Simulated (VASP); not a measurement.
TaAs, 4 atoms in the cell. Symmetry: P4/nmm, No. 129, tetragonal system. Conventional cell: a = 4.182 Å, b = 4.182 Å, c = 6.043 Å, α = 90.00°, β = 90.00°, γ = 90.00°. Within 3.4 Å of Ta (site symmetry -4m2) lie 4 As at 2.60 Å and 4 Ta at 2.96 Å. As (site symmetry 4mm) has 4 Ta at 2.60 Å within 3.4 Å. 

| Item | Value |
| --- | --- |
| Program | VASP 6.6.1 |
| Task | single point |
| Functional | PBE |
| Potentials or basis | VASP PAW PBE potentials, release 64 (Ta_pv, As) |
| Cutoff | 520 eV |
| k mesh | 12 × 12 × 8 |
| Occupations | gaussian, width 0.1 eV |
| Spin | no spin polarisation |
| Dipole correction | no |
| k mesh for the DOS | 18 × 18 × 12 |
| Occupations for the DOS | tetrahedron |
| Further INCAR settings | ALGO = Normal; EDIFF = 1e-07; NBANDS = 24 |

Potentials or basis: VASP PAW PBE potentials, release 64 (Ta_pv, As).

Run with:

```bash
$ cat potpaw_PBE.64/Ta_pv/POTCAR potpaw_PBE.64/As/POTCAR > POTCAR
$ cp INCAR.step1 INCAR
$ cp KPOINTS.step1 KPOINTS
$ mpirun -np 1 vasp_std > vasp.out
$ cp INCAR.step2 INCAR
$ cp KPOINTS.step2 KPOINTS
$ mpirun -np 1 vasp_std > vasp.out
```

Hardware: 1 thread of AMD EPYC 7R13 Processor (Zen 3), on a shared host.

Task: Estimate the wall time of this run.

Result: Wall time 15 min on 1 thread of AMD EPYC 7R13 Processor (Zen 3), with other jobs on the host, peak memory 0.85 GiB. Counts: k points 385.
